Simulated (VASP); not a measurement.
# AlGaN2 (R3m) in VASP: a series of runs

The runs below take AlGaN2 through single point, with PBE, r2SCAN.

Program: VASP 6.6.1. These are calculated values, not measurements. Logs are shortened: lines on timing, memory, paths and dates and some standing lists are left out, and cuts for length are marked.

### Step 1. The cell of the first run

The structure is trigonal, space group R3m (No. 160). Conventional cell: a = 3.135 Å, b = 3.135 Å, c = 15.360 Å, α = 90.00°, β = 90.00°, γ = 120.00°. Within 2.5 Å of Al (site symmetry 3m) lie 4 N at 1.88 to 1.91 Å. Within 2.6 Å of Ga (site symmetry 3m) lie 4 N at 1.93 to 1.96 Å. N (site symmetry 3m) has 3 Al at 1.91 Å and 1 Ga at 1.96 Å within 2.5 Å. Within 2.5 Å of N (site symmetry 3m) lie 1 Al at 1.88 Å and 3 Ga at 1.93 Å.

### Step 2. Single point, PBE

Contents of INCAR:

```
PREC     = Accurate       # precision mode
ENCUT    = 600            # plane-wave cutoff, eV
EDIFF    = 1E-6           # SCF threshold, eV
ISMEAR   = 0              # smearing method
SIGMA    = 0.01           # smearing width, eV
LREAL    = F              # projectors in reciprocal space
LASPH    = T              # aspherical terms in the spheres
NELM     = 120            # most SCF steps
ALGO     = Normal         # electronic algorithm
ISIF     = 2              # what is computed and relaxed
LWAVE    = F              # write WAVECAR
LCHARG   = F              # write CHGCAR
GGA      = PE             # functional
NBANDS   = 21             # bands
GGA_COMPAT= F
```

Contents of KPOINTS:

```
regular mesh
0
Gamma
  6 6 6
```

Contents of POSCAR:

```
AlGaN2
1.0
    1.5677238933      0.9051258118      5.1201613624
   -1.5677238933      0.9051258118      5.1201613624
    0.0000000000     -1.8102516236      5.1201613624
Al Ga N
1 1 2
Direct
    1.0002576468      0.0002576468      0.0002576468
    0.4997971946      0.4997971946      0.4997971946
    0.3723428200      0.3723428200      0.3723428200
    0.8776023385      0.8776023385      0.8776023385
```

Potentials or basis: VASP PAW PBE potentials, release 64 (Al, Ga_d, N).

On the command line:

```console
$ cat potpaw_PBE.64/Al/POTCAR potpaw_PBE.64/Ga_d/POTCAR potpaw_PBE.64/N/POTCAR > POTCAR
$ mpirun -np 1 vasp_std > vasp.out
```

OUTCAR:

```text
PREC = Accurate
   ENCUT = 600
   EDIFF = 1E-6
   ISMEAR = 0
   LREAL = F
   LASPH = T
   NELM = 120
   ISIF = 2
   GGA = PE

 ion  position               nearest neighbor table
   1  0.000  0.000  0.000-   4 1.88   3 1.91   3 1.91   3 1.91   2 3.13   2 3.13   2 3.13   2 3.14
                             2 3.14   2 3.14
   2  0.500  0.500  0.500-   4 1.93   4 1.93   4 1.93   3 1.96   1 3.13   1 3.13   1 3.13   1 3.14
                             1 3.14   1 3.14
   3  0.372  0.372  0.372-   1 1.91   1 1.91   1 1.91   2 1.96
   4  0.878  0.878  0.878-   1 1.88   2 1.93   2 1.93   2 1.93

  LATTYP: Found a trigonal (rhomboedric) cell.
 ALAT       =     5.4307516347
 COS(alpha) =     0.8333331347

  Lattice vectors:

 A1 = (   1.5677238933,   0.9051258118,   5.1201613624)
 A2 = (  -1.5677238933,   0.9051258118,   5.1201613624)
 A3 = (   0.0000000000,  -1.8102516236,   5.1201613624)

Analysis of symmetry for initial positions (statically):
=====================================================================
 Subroutine PRICEL returns:
 Original cell was already a primitive cell.

 Routine SETGRP: Setting up the symmetry group for a
 trigonal (rhombohedral) supercell.

 Subroutine GETGRP returns: Found  6 space group operations
 (whereof  6 operations were pure point group operations)
 out of a pool of 12 trial point group operations.

The static configuration has the point symmetry C_3v.

Analysis of symmetry for dynamics (positions and initial velocities):
=====================================================================
 Subroutine PRICEL returns:
 Original cell was already a primitive cell.

 Routine SETGRP: Setting up the symmetry group for a
 trigonal (rhombohedral) supercell.

 Subroutine GETGRP returns: Found  6 space group operations
 (whereof  6 operations were pure point group operations)
 out of a pool of 12 trial point group operations.

The dynamic configuration has the point symmetry C_3v.

 Subroutine INISYM returns: Found  6 space group operations
 (whereof  6 operations are pure point group operations),
 and found     1 'primitive' translations

----------------------------------------------------------------------------------------

                                     Primitive cell

  volume of cell :      43.5927

[... 85 lines left out ...]
   ICHARG =      2    charge: 1-file 2-atom 10-const
   ISPIN  =      1    spin polarized calculation?
   LNONCOLLINEAR =      F non collinear calculations
   LSORBIT =      F    spin-orbit coupling
   LASPH  =      T    aspherical Exc in radial PAW
   ENCUT  =  600.0 eV  44.10 Ry    6.64 a.u.  10.85 10.85 10.85*2*pi/ulx,y,z
   NELM   =    120;   NELMIN=  2; NELMDL= -5     # of ELM steps
   EDIFF  = 0.1E-05   stopping-criterion for ELM
   LREAL  =      F    real-space projection
   EDIFFG = 0.1E-04   stopping-criterion for IOM
   NSW    =      0    number of steps for IOM
   IBRION =     -1    ionic relax: 0-MD 1-quasi-New 2-CG
   NFREE  =      0    steps in history (QN), initial steepest desc. (CG)
   ISIF   =      2    stress and relaxation
   ISYM   =      2    0-nonsym 1-usesym 2-fastsym
   POTIM  = 0.5000    time-step for ionic-motion
   TEBEG  =    0.0;   TEEND  =   0.0 temperature during run
   PSTRESS=    0.0 pullay stress
   NELECT =      26.0000    total number of electrons
   NUPDOWN=      -1.0000    fix difference up-down
   EMIN   =  10.00;   EMAX   =-10.00  energy-range for DOS
   EFERMI =   0.00;   METHOD = LEGACY
   ISMEAR =     0;   SIGMA  =   0.01  broadening in eV -4-tet -1-fermi 0-gaus
   EFERMI_NEDOS =   21; number of points for ismear=-14 and -15
   IALGO  =     38    algorithm
   IMIX   =      4    mixing-type and parameters
     AMIX     =   0.40;   BMIX     =  1.00
     AMIX_MAG =   1.60;   BMIX_MAG =  1.00
  volume/ion in A,a.u.               =      10.90        73.54
  Fermi-wavevector in a.u.,A,eV,Ry     =   1.378039  2.604116 25.837343  1.898991
  Thomas-Fermi vector in A             =   2.503137
   LORBIT       =      0    0 simple, 1 ext, 2 COOP (PROOUT), +10 PAW based schemes
   GGA     = PE    functional components
   LHFCALC =     F    Hartree Fock is set to
   AEXX    =    0.0000 exact exchange contribution
   IVDW    =     0    specifies the selected vdW correction
   LEPSILON=     F    determine dielectric tensor
   LRPA    =     F    only Hartree local field effects (RPA)
 non-spin polarized calculation
 Gauss-broadening in eV      SIGMA  =   0.01
  energy-cutoff  :      600.00
  volume of cell :       43.59
 maximum number of plane-waves:      1474
 NGX is ok and might be reduce to    48
   NGX = 21   NGY = 21   NGZ = 21

 number of electron      26.0000002 magnetization

 Free energy of the ion-electron system (eV)
  ---------------------------------------------------
  ext. energy  EPLUGINS =         0.00000000
  ---------------------------------------------------
  free energy    TOTEN  =       -26.95543911 eV

  energy without entropy =      -26.95543911  energy(sigma->0) =      -26.95543911

 E-fermi :   5.8630     XC(G=0): -11.3353

 val. band max:        5.7913521620   @ k =   0.0000   0.0000   0.0000
 cond. band min:       8.5116863099   @ k =   0.0000   0.0000   0.0000
 fundamental gap:      2.7203341480
 Fermi energy:         5.8630099564

 k-point     1 :       0.0000    0.0000    0.0000
  band No.  band energies     occupation
      1      -9.8705      2.00000
      2      -8.5917      2.00000
      3      -7.3673      2.00000
      4      -7.3673      2.00000
      5      -7.0903      2.00000
      6      -7.0903      2.00000
[... 565 lines left out ...]
     20      17.6649      0.00000
     21      19.4667      0.00000

 [... further k-points ...]
[... 5 lines left out ...]
  --------------------------------------------------------------------------------------
  -------------------------------------------------------------------------------------
  Total        1.4098261      1.4098261      1.3946558      0.0000000      0.0000000      0.0000000
  in kB       51.8158592     51.8158592     51.2582980      0.0000000      0.0000000      0.0000000
  external PRESSURE =      51.6300055 kB  Pullay stress =       0.0000000 kB

 VOLUME and BASIS-vectors are now :
 -----------------------------------------------------------------------------
  energy-cutoff  :      600.00
  volume of cell :       43.59
      direct lattice vectors                 reciprocal lattice vectors
     1.567723893  0.905125812  5.120161362     0.318933712  0.184136464  0.065102115
    -1.567723893  0.905125812  5.120161362    -0.318933712  0.184136464  0.065102115
     0.000000000 -1.810251624  5.120161362     0.000000000 -0.368272928  0.065102115

 POSITION                                       TOTAL-FORCE (eV/Angst)
 -----------------------------------------------------------------------------------
      0.00000      0.00000      0.00396         0.000000      0.000000      0.009048
      0.00000      0.00000      7.67713         0.000000      0.000000     -0.006617
      0.00000      0.00000      5.71937         0.000000     -0.000000     -0.094446
      0.00000      0.00000     13.48040         0.000000      0.000000      0.092015
 -----------------------------------------------------------------------------------
    total drift:                               -0.000000     -0.000000      0.000361

  FREE ENERGIE OF THE ION-ELECTRON SYSTEM (eV)
  ---------------------------------------------------
  free  energy   TOTEN  =       -26.9554391059 eV

  energy  without entropy=      -26.9554391059  energy(sigma->0) =      -26.95543911
```

Run time: 67 s. Hardware: 1 thread of Intel Xeon Platinum 8375C at 2.90GHz (Ice Lake), shared host; peak memory 0.33 GiB.

Results:

```
Free energy            : -26.9554 eV
Pressure               : 5.2 GPa
Largest force          : 0.094 eV/Å
Band gap on the k mesh : 2.72 eV, direct
```

Forces on the atoms (eV/Å):
```
Al   0.000  0.000  0.009
Ga   0.000  0.000 -0.007
N    0.000  0.000 -0.094
N    0.000  0.000  0.092
```

Levels at points of the mesh, in eV from the valence-band top:
```csv
k point,band 10,band 11,band 12,band 13,band 14,band 15,band 16,band 17
"(0.00, 0.00, 0.00)",-1.02,-0.17,0.00,0.00,2.72,5.98,9.09,10.53
"(0.50, 0.00, 0.00)",-3.11,-2.71,-1.82,-1.59,5.43,5.70,7.95,9.26
"(0.50, 0.50, 0.00)",-2.41,-2.41,-0.90,-0.85,3.23,5.52,7.65,9.26
"(0.50, 0.50, 0.50)",-0.91,-0.91,-0.17,-0.17,4.75,5.47,9.31,10.10
```

Expect the measured gap to be larger: semilocal functionals such as PBE lack the derivative discontinuity.

### Step 3. Single point, PBE

Contents of INCAR:

```
SYSTEM = AlGaN2
PREC = Accurate ; ENCUT = 600
EDIFF = 1E-6 ; ISMEAR = 0
SIGMA = 0.01 ; LREAL = .False.
LASPH = .True. ; NELM = 120
ALGO = Normal ; ISIF = 2
LWAVE = .False. ; LCHARG = .False.
GGA = PE ; NBANDS = 21
GGA_COMPAT = .False.
```

Contents of KPOINTS:

```
Automatic mesh
0
Gamma
  6 6 6
  0 0 0
```

POSCAR is that of step 2.

Potentials or basis: VASP PAW PBE potentials, release 64 (Al, Ga_d, N).

On the command line:

```console
$ cat potpaw_PBE.64/Al/POTCAR potpaw_PBE.64/Ga_d/POTCAR potpaw_PBE.64/N/POTCAR > POTCAR
$ mpirun -np 1 vasp_std > vasp.out
```

Wall time 81 s (1 thread of Intel Xeon Platinum 8375C at 2.90GHz (Ice Lake), shared host); peak memory 0.33 GiB.

Results (log left out):

```yaml
Free_energy: -26.9554 eV
Pressure: 5.2 GPa
Largest_force: 0.094 eV/Å
Band_gap_on_the_k_mesh: 2.72 eV, direct
```

Forces on the atoms (eV/Å):
```
Al   0.000  0.000  0.009
Ga   0.000  0.000 -0.007
N    0.000  0.000 -0.094
N    0.000  0.000  0.092
```

Levels at points of the mesh, in eV from the valence-band top:
```csv
k point,band 9,band 10,band 11,band 12,band 13,band 14,band 15,band 16,band 17,band 18
"(0.00, 0.00, 0.00)",-1.02,-1.02,-0.17,0.00,0.00,2.72,5.98,9.09,10.53,10.53
"(0.50, 0.00, 0.00)",-5.10,-3.11,-2.71,-1.82,-1.59,5.43,5.70,7.95,9.26,10.75
"(0.50, 0.50, 0.00)",-5.51,-2.41,-2.41,-0.90,-0.85,3.23,5.52,7.65,9.26,10.56
"(0.50, 0.50, 0.50)",-3.16,-0.91,-0.91,-0.17,-0.17,4.75,5.47,9.31,10.10,11.36
```

Expect the measured gap to be larger: semilocal functionals such as PBE lack the derivative discontinuity.

### Step 4. Single point, r2SCAN

POSCAR is that of step 3.

Contents of INCAR.step1:

```
ALGO = Normal ; EDIFF = 1E-5
ENCUT = 660 ; GGA = PE
GGA_COMPAT = F ; ISMEAR = 0
LASPH = T ; LCHARG = F
LREAL = F ; LWAVE = T
NBANDS = 21 ; NELM = 120
PREC = Accurate ; SIGMA = 0.01
```

Contents of INCAR.step2:

```
ALGO = Normal ; EDIFF = 1E-6
ENCUT = 660 ; GGA_COMPAT = F
ISIF = 2 ; ISMEAR = 0
ISTART = 1 ; LASPH = T
LCHARG = T ; LELF = T
LMIXTAU = T ; LREAL = F
LVHAR = T ; LWAVE = F
METAGGA = R2SCAN ; NBANDS = 21
NELM = 120 ; PREC = Accurate
SIGMA = 0.01
```

Contents of KPOINTS:

```
k-points
0
Gamma
  6 6 6
```

On the command line:

```console
$ cat potpaw_PBE.64/Al/POTCAR potpaw_PBE.64/Ga_d/POTCAR potpaw_PBE.64/N/POTCAR > POTCAR
$ cp INCAR.step1 INCAR
$ mpirun -np 1 vasp_std > vasp.out
$ cp INCAR.step2 INCAR
$ mpirun -np 1 vasp_std > vasp.out
```

Wall time 4.4 min (1 thread of Intel Xeon Platinum 8375C at 2.90GHz (Ice Lake), shared host); peak memory 0.38 GiB.

Results (log left out):

| Item | Value |
| --- | --- |
| Free energy | -41.0546 eV |
| Pressure | 0.4 GPa |
| Largest force | 0.085 eV/Å |
| Band gap on the k mesh | 3.22 eV, direct |

Forces on the atoms (eV/Å):
```
Al   0.000  0.000  0.001
Ga   0.000  0.000 -0.012
N    0.000  0.000 -0.074
N    0.000  0.000  0.085
```

Levels at points of the mesh, in eV from the valence-band top:
```tsv
k point	band 11	band 12	band 13	band 14	band 15	band 16
(0.00, 0.00, 0.00)	-0.19	0.00	0.00	3.22	6.65	9.89
(0.50, 0.00, 0.00)	-2.76	-1.89	-1.63	6.02	6.26	8.64
(0.50, 0.50, 0.00)	-2.49	-0.94	-0.89	3.73	6.12	8.38
(0.50, 0.50, 0.50)	-0.97	-0.17	-0.17	5.27	6.12	10.09
```

Caveat: the PAW data sets were made with another functional, which shifts forces and pressure a little.

### Step 5. Single point, PBE

Contents of INCAR:

```
SYSTEM = AlGaN2
ALGO = Normal
EDIFF = 1E-6
ENCUT = 600
GGA = PE
GGA_COMPAT = .False.
ISIF = 2
ISMEAR = 0
LASPH = .True.
LCHARG = .False.
LREAL = .False.
LWAVE = .False.
NBANDS = 21
NELM = 120
PREC = Accurate
SIGMA = 0.01
```

Contents of KPOINTS:

```
k-points
0
Gamma
  8 8 8
  0 0 0
```

POSCAR is that of step 4.

On the command line:

```console
$ cat potpaw_PBE.64/Al/POTCAR potpaw_PBE.64/Ga_d/POTCAR potpaw_PBE.64/N/POTCAR > POTCAR
$ mpirun -np 1 vasp_std > vasp.out
```

Run time: 2.4 min. Hardware: 1 thread of Intel Xeon Platinum 8375C at 2.90GHz (Ice Lake), shared host; peak memory 0.34 GiB.

Results (log left out):

```
Free energy            : -26.9582 eV
Pressure               : 5.2 GPa
Largest force          : 0.093 eV/Å
Band gap on the k mesh : 2.72 eV, direct
```

Forces in eV/Å, atoms in the order of the input:
```
Al   0.000  0.000  0.009
Ga   0.000  0.000 -0.008
N    0.000  0.000 -0.093
N    0.000  0.000  0.091
```

Levels at points of the mesh, in eV from the valence-band top:
```tsv
k point	band 9	band 10	band 11	band 12	band 13	band 14	band 15	band 16	band 17	band 18
(0.00, 0.00, 0.00)	-1.02	-1.02	-0.17	0.00	0.00	2.72	5.98	9.09	10.53	10.53
(0.50, 0.00, 0.00)	-5.10	-3.11	-2.71	-1.81	-1.59	5.43	5.71	7.95	9.26	10.75
(0.50, 0.50, 0.00)	-5.51	-2.41	-2.41	-0.90	-0.85	3.24	5.52	7.66	9.26	10.56
(0.50, 0.50, 0.50)	-3.16	-0.91	-0.91	-0.17	-0.17	4.75	5.47	9.31	10.10	11.36
```

A k mesh can miss the band edges.

### Step 6. Summary

| level | k mesh | cutoff (eV) | gap on the mesh (eV) | pressure (GPa) | largest force (eV/Å) |
| --- | --- | --- | --- | --- | --- |
| PBE | 6 × 6 × 6 | 600 | 2.72 | 5.2 | 0.09 |
| r2SCAN | 6 × 6 × 6 | 660 | 3.22 | 0.4 | 0.09 |
| PBE | 8 × 8 × 8 | 600 | 2.72 | 5.2 | 0.09 |

Alike in all rows: task single point; potentials or basis VASP PAW PBE potentials, release 64 (Al, Ga_d, N); no spin polarisation; cell as given; smearing gaussian 0.01 eV.

On the cell as given the gap runs from 2.72 eV (PBE) to 3.22 eV (r2SCAN); the meshes differ, which moves gaps too. The pressure there spans 0.4 GPa (r2SCAN) to 5.2 GPa (PBE); a positive pressure means that this level wants a larger cell, a negative one a smaller.

Caveats: the PAW data sets were made with another functional, which shifts forces and pressure a little (some runs).

Total energies depend on the potentials used, so only differences within one code and one set of settings carry meaning.
